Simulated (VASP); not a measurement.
WS2: single point with PBEsol+D3(BJ)

System: WS2, a sheet with vacuum.

```
S W
1.0
     3.12385    0.00000    0.00000
    -1.56192    2.70533    0.00000
     0.00000    0.00000   30.08000
S W
2 1
Direct
  0.66667 0.33333 0.23263
  0.66667 0.33333 0.33718
  0.33333 0.66667 0.28491
```

```json
{
 "Program": "VASP 6.6.1",
 "Task": "single point",
 "Functional": "PBEsol",
 "Dispersion": "D3(BJ)",
 "Potentials or basis": "VASP PAW PBE potentials, release 64 (S, W_sv)",
 "Cutoff": "400 eV",
 "k mesh": "12 × 12 × 1",
 "Occupations": "gaussian, width 0.03 eV",
 "Spin": "no spin polarisation"
}
```

| Quantity | Value |
| --- | --- |
| Largest force | 0.020 eV/Å |
| Band gap on the k mesh | 1.99 eV (least direct gap 2.04 eV) |
| Dispersion energy per atom | -0.252 eV |

Forces in eV/Å, atoms in the order of the input:
```
S    0.000  0.000 -0.020
S    0.000  0.000  0.020
W    0.000  0.000  0.000
```

Levels at points of the mesh, in eV from the valence-band top:
```
           k point  band 10  band 11  band 12  band 13  band 14  band 15  band 16  band 17
(0.00, 0.00, 0.00)    -2.28    -1.52    -1.52    -0.22     3.05     3.05     3.20     3.20
(0.50, 0.00, 0.00)    -3.43    -2.26    -1.13    -0.99     3.11     3.48     4.10     4.90
```

Wall time 74 s on 1 thread of Intel Xeon 8481C, on a shared host, peak memory 0.28 GiB.

Caveat: the PAW data sets were made with another functional, which shifts forces and pressure a little; spin-orbit coupling is left out, which moves the levels of the heavy elements.
